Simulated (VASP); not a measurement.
# Cs (P6_3/mmc) in VASP: further runs, part 2 of 2

VASP 6.6.1. Earlier steps stand in the parts before.

### Step 3. Single point, r2SCAN (114.11 Å³/atom)

This run uses another cell than the first one, of 114.11 Å³/atom.

POSCAR

```
Cs
1.0
    5.4297518802      0.0000000000      0.0000000000
   -2.7148759401      4.7023030645      0.0000000000
    0.0000000000      0.0000000000     17.8769548176
Cs
4
Direct
    0.0000000000      0.0000000000      1.0000000000
    0.0000000000      0.0000000000      0.5000000000
    0.3333333333      0.6666666667      0.2500000000
    0.6666666667      0.3333333333      0.7500000000
```

INCAR.step1

```
ALGO = Normal ; EDIFF = 1E-4
ENCUT = 520 ; GGA = PE
ISMEAR = -1 ; LASPH = T
LCHARG = F ; LREAL = F
LWAVE = T ; NBANDS = 26
NELM = 60 ; PREC = Accurate
SIGMA = 0.1
```

INCAR.step2

```
ALGO = Normal ; EDIFF = 1E-7
ENCUT = 520 ; ISIF = 2
ISMEAR = -1 ; ISTART = 1
LASPH = T ; LCHARG = T
LELF = T ; LMIXTAU = T
LREAL = F ; LVHAR = T
LWAVE = F ; METAGGA = R2SCAN
NBANDS = 26 ; NELM = 60
PREC = Accurate ; SIGMA = 0.1
```

KPOINTS

```
k-points
0
Gamma
  8 8 2
```

Potentials or basis: VASP PAW PBE potentials, release 64 (Cs_sv).

Started as:

```
> cat potpaw_PBE.64/Cs_sv/POTCAR > POTCAR
> cp INCAR.step1 INCAR
> mpirun -np 1 vasp_std > vasp.out
> cp INCAR.step2 INCAR
> mpirun -np 1 vasp_std > vasp.out
```

OUTCAR:

```text
EDIFF = 1E-7
   ENCUT = 520
   ISIF = 2
   ISMEAR = -1
   ISTART = 1
   LASPH = T
   LREAL = F
   METAGGA = R2SCAN
   NELM = 60
   PREC = Accurate

 ion  position               nearest neighbor table
   1  0.000  0.000  0.000-
   2  0.000  0.000  0.500-
   3  0.333  0.667  0.250-
   4  0.667  0.333  0.750-

  LATTYP: Found a hexagonal cell.
 ALAT       =     5.4297518802
 C/A-ratio  =     3.2924073166

  Lattice vectors:

 A1 = (   5.4297518802,   0.0000000000,   0.0000000000)
 A2 = (  -2.7148759401,   4.7023030645,   0.0000000000)
 A3 = (   0.0000000000,   0.0000000000,  17.8769548176)

Analysis of symmetry for initial positions (statically):
=====================================================================
 Subroutine PRICEL returns:
 Original cell was already a primitive cell.

 Routine SETGRP: Setting up the symmetry group for a
 hexagonal supercell.

 Subroutine GETGRP returns: Found 24 space group operations
 (whereof 12 operations were pure point group operations)
 out of a pool of 24 trial point group operations.

The static configuration has the point symmetry D_3d.
 The point group associated with its full space group is D_6h.

Analysis of symmetry for dynamics (positions and initial velocities):
=====================================================================
 Subroutine PRICEL returns:
 Original cell was already a primitive cell.

 Routine SETGRP: Setting up the symmetry group for a
 hexagonal supercell.

 Subroutine GETGRP returns: Found 24 space group operations
 (whereof 12 operations were pure point group operations)
 out of a pool of 24 trial point group operations.

The dynamic configuration has the point symmetry D_3d.
 The point group associated with its full space group is D_6h.

 Subroutine INISYM returns: Found 24 space group operations
 (whereof 12 operations are pure point group operations),
 and found     1 'primitive' translations

----------------------------------------------------------------------------------------

                                     Primitive cell

  volume of cell :     456.4405

  direct lattice vectors                    reciprocal lattice vectors
     5.429751880  0.000000000  0.000000000     0.184170478  0.106330875  0.000000000
    -2.714875940  4.702303064  0.000000000     0.000000000  0.212661750  0.000000000
     0.000000000  0.000000000 17.876954818     0.000000000  0.000000000  0.055937939

  length of vectors
     5.429751880  5.429751880 17.876954818     0.212661750  0.212661750  0.055937939

  position of ions in fractional coordinates (direct lattice)
     0.000000000  0.000000000  0.000000000
     0.000000000  0.000000000  0.500000000
     0.333333333  0.666666667  0.250000000
     0.666666667  0.333333333  0.750000000

  ion indices of the primitive-cell ions
   primitive index   ion index
                 1           1
                 2           2
                 3           3
                 4           4

----------------------------------------------------------------------------------------

 KPOINTS: k-points

Automatic generation of k-mesh.
 Grid dimensions read from file:
 generate k-points for:    8    8    2

 Generating k-lattice:

  Cartesian coordinates                     Fractional coordinates (reciprocal lattice)
     0.023021310  0.013291359  0.000000000     0.125000000  0.000000000  0.000000000
     0.000000000  0.026582719  0.000000000     0.000000000  0.125000000  0.000000000
     0.000000000  0.000000000  0.027968969     0.000000000  0.000000000  0.500000000

  Length of vectors
     0.026582719  0.026582719  0.027968969

  Shift w.r.t. Gamma in fractional coordinates (k-lattice)
     0.000000000  0.000000000  0.000000000

 Subroutine IBZKPT returns following result:
 ===========================================

 Found     20 irreducible k-points:

 Following reciprocal coordinates:
            Coordinates               Weight
  0.000000  0.000000  0.000000      1.000000
  0.125000  0.000000  0.000000      6.000000
  0.250000  0.000000  0.000000      6.000000
  0.375000  0.000000  0.000000      6.000000
  0.500000  0.000000  0.000000      3.000000
  0.125000  0.125000  0.000000      6.000000
[... 12 lines left out ...]
  0.250000  0.250000  0.500000      6.000000
  0.375000  0.250000  0.500000      6.000000
   k-points           NKPTS =     20   k-points in BZ     NKDIM =     20   number of bands    NBANDS=     26
   number of dos      NEDOS =    301   number of ions     NIONS =      4
   total plane-waves  NPLWV = 224000
   dimension x,y,z NGX =    40 NGY =   40 NGZ =  140
   dimension x,y,z NGXF=    80 NGYF=   80 NGZF=  280
   ions per type =               4
   NGX,Y,Z   is equivalent  to a cutoff of  12.25, 12.25, 13.02 a.u.
   NGXF,Y,Z  is equivalent  to a cutoff of  24.49, 24.49, 26.04 a.u.
 SYSTEM =  unknown system
   PREC   = accura    normal or accurate (medium, high low for compatibility)
   ISTART =      1    job   : 0-new  1-cont  2-samecut
   ICHARG =      0    charge: 1-file 2-atom 10-const
   ISPIN  =      1    spin polarized calculation?
   LNONCOLLINEAR =      F non collinear calculations
   LSORBIT =      F    spin-orbit coupling
   LASPH  =      T    aspherical Exc in radial PAW
   ENCUT  =  520.0 eV  38.22 Ry    6.18 a.u.  10.10 10.10 33.24*2*pi/ulx,y,z
   NELM   =     60;   NELMIN=  2; NELMDL=  0     # of ELM steps
   EDIFF  = 0.1E-06   stopping-criterion for ELM
   LREAL  =      F    real-space projection
   EDIFFG = 0.1E-05   stopping-criterion for IOM
   NSW    =      0    number of steps for IOM
   IBRION =     -1    ionic relax: 0-MD 1-quasi-New 2-CG
   NFREE  =      0    steps in history (QN), initial steepest desc. (CG)
   ISIF   =      2    stress and relaxation
   ISYM   =      2    0-nonsym 1-usesym 2-fastsym
   POTIM  = 0.5000    time-step for ionic-motion
   TEBEG  =    0.0;   TEEND  =   0.0 temperature during run
   PSTRESS=    0.0 pullay stress
   NELECT =      36.0000    total number of electrons
   NUPDOWN=      -1.0000    fix difference up-down
   EMIN   =  10.00;   EMAX   =-10.00  energy-range for DOS
   EFERMI =   0.00;   METHOD = LEGACY
   ISMEAR =    -1;   SIGMA  =   0.10  broadening in eV -4-tet -1-fermi 0-gaus
   EFERMI_NEDOS =   21; number of points for ismear=-14 and -15
   IALGO  =     38    algorithm
   IMIX   =      4    mixing-type and parameters
     AMIX     =   0.40;   BMIX     =  1.00
     AMIX_MAG =   1.60;   BMIX_MAG =  1.00
  volume/ion in A,a.u.               =     114.11       770.05
  Fermi-wavevector in a.u.,A,eV,Ry     =   0.702071  1.326722  6.706359  0.492903
  Thomas-Fermi vector in A             =   1.786670
   LORBIT       =      0    0 simple, 1 ext, 2 COOP (PROOUT), +10 PAW based schemes
   METAGGA = R2SCAN    functional components
   LHFCALC =     F    Hartree Fock is set to
   AEXX    =    0.0000 exact exchange contribution
   IVDW    =     0    specifies the selected vdW correction
   LEPSILON=     F    determine dielectric tensor
   LRPA    =     F    only Hartree local field effects (RPA)
 non-spin polarized calculation
  energy-cutoff  :      520.00
  volume of cell :      456.44
 maximum number of plane-waves:     12334
   NGX = 21   NGY = 21   NGZ = 67

 number of electron      36.0000001 magnetization

 Free energy of the ion-electron system (eV)
  ---------------------------------------------------
  ext. energy  EPLUGINS =         0.00000000
  ---------------------------------------------------
  free energy    TOTEN  =      -100.12031503 eV

  energy without entropy =      -99.96461134  energy(sigma->0) =     -100.04246319

 E-fermi :   0.5615     XC(G=0):  -5.6524

 val. band max:        0.5594975514   @ k =   0.2500   0.0000   0.5000
 cond. band min:       0.6079889321   @ k =   0.0000   0.0000   0.0000
 fundamental gap:      0.0484913807
 Fermi energy:         0.5614908974

 k-point     1 :       0.0000    0.0000    0.0000
  band No.  band energies     occupation
      1     -24.2207      2.00000
      2     -24.2176      2.00000
      3     -24.2171      2.00000
      4     -24.2139      2.00000
      5     -10.7282      2.00000
      6     -10.6596      2.00000
[... 18 lines left out ...]
     25       3.1713      0.00000
     26       3.2507      0.00000
[... 528 lines left out ...]
      4     -24.2116      2.00000
      5     -10.7042      2.00000
      6     -10.7042      2.00000
[... 18 lines left out ...]
     25       1.9607      0.00000
     26       1.9607      0.00000

------------------------ aborting loop because EDIFF is reached ----------------------------------------

  FORCE on cell =-STRESS in cart. coord.  units (eV):
  Direction    XX          YY          ZZ          XY          YZ          ZX
  --------------------------------------------------------------------------------------
  -------------------------------------------------------------------------------------
  Total        0.5227382      0.5227382      0.4424052     -0.0000000      0.0000000     -0.0000000
  in kB        1.8348926      1.8348926      1.5529112     -0.0000000      0.0000000     -0.0000000
  external PRESSURE =       1.7408988 kB  Pullay stress =       0.0000000 kB

 VOLUME and BASIS-vectors are now :
 -----------------------------------------------------------------------------
  energy-cutoff  :      520.00
  volume of cell :      456.44
      direct lattice vectors                 reciprocal lattice vectors
     5.429751880  0.000000000  0.000000000     0.184170478  0.106330875  0.000000000
    -2.714875940  4.702303064  0.000000000     0.000000000  0.212661750  0.000000000
     0.000000000  0.000000000 17.876954818     0.000000000  0.000000000  0.055937939

 POSITION                                       TOTAL-FORCE (eV/Angst)
 -----------------------------------------------------------------------------------
      0.00000      0.00000      0.00000        -0.000000      0.000000      0.000000
      0.00000      0.00000      8.93848        -0.000000      0.000000      0.000000
     -0.00000      3.13487      4.46924        -0.000000     -0.000000      0.000000
      2.71488      1.56743     13.40772         0.000000      0.000000     -0.000000
 -----------------------------------------------------------------------------------
    total drift:                                0.000000     -0.000000     -0.000000

  FREE ENERGIE OF THE ION-ELECTRON SYSTEM (eV)
  ---------------------------------------------------
  free  energy   TOTEN  =      -100.1203150259 eV

  energy  without entropy=      -99.9646113444  energy(sigma->0) =     -100.04246319
```

Run time: 43 min. Hardware: 1 thread of Intel Xeon 8259CL, shared host; peak memory 0.64 GiB.

Results:

| Item | Value |
| --- | --- |
| Free energy | -100.1203 eV |
| Pressure | 0.2 GPa |
| Band gap on the k mesh | zero (bands 18 and 19 overlap by 1.64 eV) |

Caveat: the PAW data sets were made with another functional, which shifts forces and pressure a little; spin-orbit coupling is left out, which moves the levels of the heavy elements.

### Step 4. Single point, r2SCAN (119.07 Å³/atom)

This run uses another cell than the first one, of 119.07 Å³/atom.

POSCAR

```
Cs
1.0
    5.5073302455      0.0000000000      0.0000000000
   -2.7536651227      4.7694878996      0.0000000000
    0.0000000000      0.0000000000     18.1323743950
Cs
4
Direct
    0.0000000000      0.0000000000      1.0000000000
    0.0000000000      0.0000000000      0.5000000000
    0.3333333333      0.6666666667      0.2500000000
    0.6666666667      0.3333333333      0.7500000000
```

INCAR.step1

```
  ALGO = Normal
  EDIFF = 1E-4
  ENCUT = 520
  GGA = PE
  ISMEAR = -1
  LASPH = True
  LCHARG = False
  LREAL = False
  LWAVE = True
  NBANDS = 26
  NELM = 60
  PREC = Accurate
  SIGMA = 0.1
```

INCAR.step2

```
  ALGO = Normal
  EDIFF = 1E-7
  ENCUT = 520
  ISIF = 2
  ISMEAR = -1
  ISTART = 1
  LASPH = True
  LCHARG = False
  LMIXTAU = True
  LREAL = False
  LWAVE = False
  METAGGA = R2SCAN
  NBANDS = 26
  NELM = 60
  PREC = Accurate
  SIGMA = 0.1
```

KPOINTS is that of step 3.

Potentials or basis: VASP PAW PBE potentials, release 64 (Cs_sv).

Started as:

```
> cat potpaw_PBE.64/Cs_sv/POTCAR > POTCAR
> cp INCAR.step1 INCAR
> mpirun -np 1 vasp_std > vasp.out
> cp INCAR.step2 INCAR
> mpirun -np 1 vasp_std > vasp.out
```

OUTCAR:

```text
EDIFF = 1E-7
   ENCUT = 520
   ISIF = 2
   ISMEAR = -1
   ISTART = 1
   LASPH = True
   LREAL = False
   METAGGA = R2SCAN
   NELM = 60
   PREC = Accurate

 ion  position               nearest neighbor table
   1  0.000  0.000  0.000-
   2  0.000  0.000  0.500-
   3  0.333  0.667  0.250-
   4  0.667  0.333  0.750-

  LATTYP: Found a hexagonal cell.
 ALAT       =     5.5073302455
[... 771 lines left out ...]

  FORCE on cell =-STRESS in cart. coord.  units (eV):
  Direction    XX          YY          ZZ          XY          YZ          ZX
  --------------------------------------------------------------------------------------
  -------------------------------------------------------------------------------------
  Total        0.2702801      0.2702801      0.1887966      0.0000000      0.0000000      0.0000000
  in kB        0.9091950      0.9091950      0.6350927      0.0000000      0.0000000      0.0000000
  external PRESSURE =       0.8178276 kB  Pullay stress =       0.0000000 kB

 VOLUME and BASIS-vectors are now :
 -----------------------------------------------------------------------------
  energy-cutoff  :      520.00
  volume of cell :      476.29
      direct lattice vectors                 reciprocal lattice vectors
     5.507330246  0.000000000  0.000000000     0.181576182  0.104833058  0.000000000
    -2.753665123  4.769487900  0.000000000     0.000000000  0.209666115  0.000000000
     0.000000000  0.000000000 18.132374395     0.000000000  0.000000000  0.055149975

 POSITION                                       TOTAL-FORCE (eV/Angst)
 -----------------------------------------------------------------------------------
      0.00000      0.00000      0.00000        -0.000000      0.000000      0.000000
      0.00000      0.00000      9.06619        -0.000000      0.000000      0.000000
     -0.00000      3.17966      4.53309         0.000000     -0.000000     -0.000000
      2.75367      1.58983     13.59928        -0.000000      0.000000      0.000000
 -----------------------------------------------------------------------------------
    total drift:                                0.000000      0.000000      0.000000

  FREE ENERGIE OF THE ION-ELECTRON SYSTEM (eV)
  ---------------------------------------------------
  free  energy   TOTEN  =      -100.1366638422 eV

  energy  without entropy=      -99.9829239477  energy(sigma->0) =     -100.05979389
```

Wall time 54 min (1 thread of Intel Xeon 8259CL, shared host); peak memory 0.69 GiB.

Results:

```yaml
Free_energy: -100.1367 eV
Pressure: 0.1 GPa
Band_gap_on_the_k_mesh: zero (bands 18 and 19 overlap by 1.62 eV)
```

Caveat: the PAW data sets were made with another functional, which shifts forces and pressure a little; spin-orbit coupling is left out, which moves the levels of the heavy elements.

### Step 5. Overview

| cell | gap on the mesh (eV) | pressure (GPa) |
| --- | --- | --- |
| a = 5.350, b = 5.350, c = 17.614 Å, angles 90.0, 90.0, 120.0°, 4 atoms | none | 0.3 |
| a = 5.430, b = 5.430, c = 17.877 Å, angles 90.0, 90.0, 120.0°, 4 atoms | none | 0.2 |
| a = 5.507, b = 5.507, c = 18.132 Å, angles 90.0, 90.0, 120.0°, 4 atoms | none | 0.1 |

Alike in all rows: task single point; level r2SCAN; potentials or basis VASP PAW PBE potentials, release 64 (Cs_sv); no spin polarisation; k mesh 8 × 8 × 2; cutoff (eV) 520; smearing fermi-dirac 0.1 eV.

Caveats: the PAW data sets were made with another functional, which shifts forces and pressure a little; spin-orbit coupling is left out, which moves the levels of the heavy elements.

Absolute energies hang on the potentials; compare differences alone.

The gap in the log of VASP goes by the Fermi energy; the results here count the filled bands.